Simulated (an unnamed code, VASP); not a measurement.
# Two plane-wave programs on H

```
CELL_PARAMETERS angstrom
5.83150 0.00000 0.00000
-2.91575 5.05023 0.00000
0.00000 0.00000 4.35190
ATOMIC_POSITIONS crystal
H 0.33333 0.66667 0.25000
H 0.66667 0.33333 0.75000
```

Alike in both runs: task single point; functional PBE; k mesh 6 × 6 × 6; occupations gaussian, width 0.05 eV; collinear spin.

|  | VASP | unnamed code |
| --- | --- | --- |
| version | VASP 6.6.1 | unnamed code |
| potentials or method | VASP PAW PBE potentials, release 64 (H) | scalar-relativistic, plane waves, PAW |
| plane-wave cutoff (eV) | 520 | 520 |
| valence electrons in the cell | 2 | 2 |

```csv
,VASP,unnamed code,unnamed code less VASP
gap on the k mesh at the Fermi level (eV),6.82,6.61,-0.202
least direct gap on the mesh (eV),7.16,6.61,-0.550
pressure (GPa),0.0,0.0,+0.02
net moment per atom (μB),1.00,1.00,0.000
size of the moment on the site where the two differ most (μB),0.38,0.96,+0.579
```

Site moments also hang on the region over which each program counts them. The unnamed code's warnings: band edge not confirmed under output density, nearly empty spin channel levels not settled.

How long it took:

|  | VASP | unnamed code |
| --- | --- | --- |
| wall time | not given | 13 s |
| run on | 1 core | 1 thread |
| processor | AMD EPYC 9755 | Arm Neoverse V1 |
| launch command | `mpirun -np 1 vasp_std > vasp.out` | `dft run input.yaml --threads 1 --pin off --max-ram 2048MiB --backend cpu --events-out ev --progress --plain --runs-dir out` |

Each time is that of a single run on a host shared with other jobs, which can slow it. A time includes anything else that the run computed. The unnamed code was a development build.
